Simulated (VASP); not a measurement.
Runs of VASP 6.6.1 on SnO. The structure is that of space group P6_3mc (No. 186), or close to it. The cells are those of the table. 

```csv
cell,gap on the mesh (eV),pressure (GPa),largest force (eV/Å)
"a = 3.292, b = 3.292, c = 17.939 Å, angles 90.0, 90.0, 120.0°, 8 atoms",1.35,(b),0.67
"a = 3.326, b = 3.326, c = 18.128 Å, angles 90.0, 90.0, 120.0°, 8 atoms",(a),2.1,0.35
"a = 3.394, b = 3.394, c = 18.494 Å, angles 90.0, 90.0, 120.0°, 8 atoms",1.50,-1.5,0.20
"a = 3.360, b = 3.360, c = 18.313 Å, angles 90.0, 90.0, 120.0°, 8 atoms",1.45,(c),0.06
```

Alike in all rows: task single point; level PBE; potentials or basis VASP PAW PBE potentials, release 64 (Sn_d, O); no spin polarisation; k mesh 9 × 9 × 2; cutoff (eV) 520; smearing gaussian 0.01 eV.

Q: Fill in the values left out.

A: (a) 1.40; (b) 4.4; (c) 0.2.

Caveats: spin-orbit coupling is left out, which moves the levels of the heavy elements; the cell stands under pressure (at least some runs).

A k mesh can miss the band edges, and the runs leave out spin-orbit coupling on Sn.

Cost: 4 timed runs behind this (PBE single point; inputs of 8 atoms) took 3.3 to 5.2 min of wall time each, on one MPI rank of AMD EPYC 9R14 (Zen 4). Launch command: `mpirun -np 1 vasp_std > vasp.out`. The hosts were shared, so the times are rough.
